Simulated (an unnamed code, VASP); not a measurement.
## LiF in VASP and in the unnamed code

```
Li F
1.0
     3.09297    0.00000    0.00000
    -1.54649    2.67859    0.00000
     0.00000    0.00000    9.64137
Li F
4 4
Direct
  0.00000 0.00000 0.00000
  0.33333 0.66667 0.25000
  0.66667 0.33333 0.50000
  0.33333 0.66667 0.75000
  0.00000 0.00000 0.18750
  0.33333 0.66667 0.43750
  0.66667 0.33333 0.68750
  0.33333 0.66667 0.93750
```

Alike in both runs: task relaxation of cell and atoms; functional PBEsol; k mesh 9 × 9 × 3; occupations gaussian, width 0.02 eV; no spin polarisation.

```csv
,VASP,unnamed code
version,VASP 6.6.1,unnamed code
potentials or method,"VASP PAW PBE potentials, release 64 (Li_sv, F)","scalar-relativistic, plane waves, PAW"
plane-wave cutoff (eV),600,420
valence electrons in the cell,40,40
```

```tsv
	VASP	unnamed code	unnamed code less VASP
gap on the k mesh at the Fermi level, each at its own relaxed structure (eV)	7.66	7.65	-0.010
relaxed volume (Å³/atom)	9.97	10.01	+0.036
```

VASP's potentials were made for PBE, not for PBEsol.

Noted on VASP's run: the cutoff is under 1.25 times that of the potentials, so the pressure is a little rough.

Cost of the runs:

- unnamed code: 40 s of wall time on 1 thread of an Arm Neoverse V1, started by `dft run input.yaml --threads 1 --pin off --max-ram 2560MiB --backend cpu --events-out ev --progress --plain --runs-dir out`.

Each run was timed once on a host shared with other jobs, which can slow it. The unnamed code's time covers its whole relaxation, of 8 steps. The unnamed code was a development build.
